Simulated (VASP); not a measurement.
Write the native input for VASP 6.6.1 that does the following.

| Property | Result |
| --- | --- |
| Task | single point |
| Functional | PBE |
| Potentials or basis | VASP PAW PBE potentials, release 64 (Hg, Se, Co) |
| Cutoff | 520 eV |
| k mesh | 5 × 5 × 5 |
| Occupations | fermi-dirac, width 0.005 eV |
| Spin | no spin polarisation |
| Hubbard terms | Co d U = 1.0 eV |
| Dipole correction | no |
| Further INCAR settings | ALGO = Normal; EDIFF = 1e-07; NBANDS = 29 |

The structure of Co2HgSe2 lies in POSCAR:

```
Co2HgSe2
1.0
    0.0000000000      3.6315195443     -0.0000001383
    3.6315195443      0.0000000000     -0.0000001383
    1.8157594402      1.8157594402     -8.7207362549
Hg Se Co
1 2 2
Direct
    0.0000000000      0.0000000000      0.0000000000
    0.3317987697      0.3317987697      0.3364024606
    0.6682012303      0.6682012303      0.6635975394
    0.7500000000      0.2500000000      0.5000000000
    0.2500000000      0.7500000000      0.5000000000
```

One way to write it, as run:

INCAR

```
SYSTEM = Co2HgSe2
ALGO = Normal
EDIFF = 1E-7
ENCUT = 520
GGA = PE
ISIF = 2
ISMEAR = -1
LASPH = .True.
LCHARG = .False.
LDAU = .True.
LDAUJ = 0 0 0
LDAUL = -1 -1 2
LDAUPRINT = 1
LDAUTYPE = 2
LDAUU = 0 0 1
LMAXMIX = 4
LREAL = .False.
LWAVE = .False.
NBANDS = 29
NELM = 150
PREC = Accurate
SIGMA = 0.005
```

KPOINTS

```
k-points
0
Gamma
  5 5 5
  0 0 0
```

Potentials or basis: VASP PAW PBE potentials, release 64 (Hg, Se, Co).

Command:

```bash
$ cat potpaw_PBE.64/Hg/POTCAR potpaw_PBE.64/Se/POTCAR potpaw_PBE.64/Co/POTCAR > POTCAR
$ mpirun -np 1 vasp_std > vasp.out
```

It gave:

* Pressure: -0.3 GPa
* Largest force: 0.055 eV/Å
* Band gap on the k mesh: zero (bands 21 and 22 overlap by 1.17 eV)

Caveat: spin-orbit coupling is left out, which moves the levels of the heavy elements; the run has no spin polarisation; U without spin polarisation on a metal has little footing.

Wall time 42 s on 1 thread of Intel(R) Xeon(R) 6975P-C (Granite Rapids), on a shared host, peak memory 0.25 GiB.
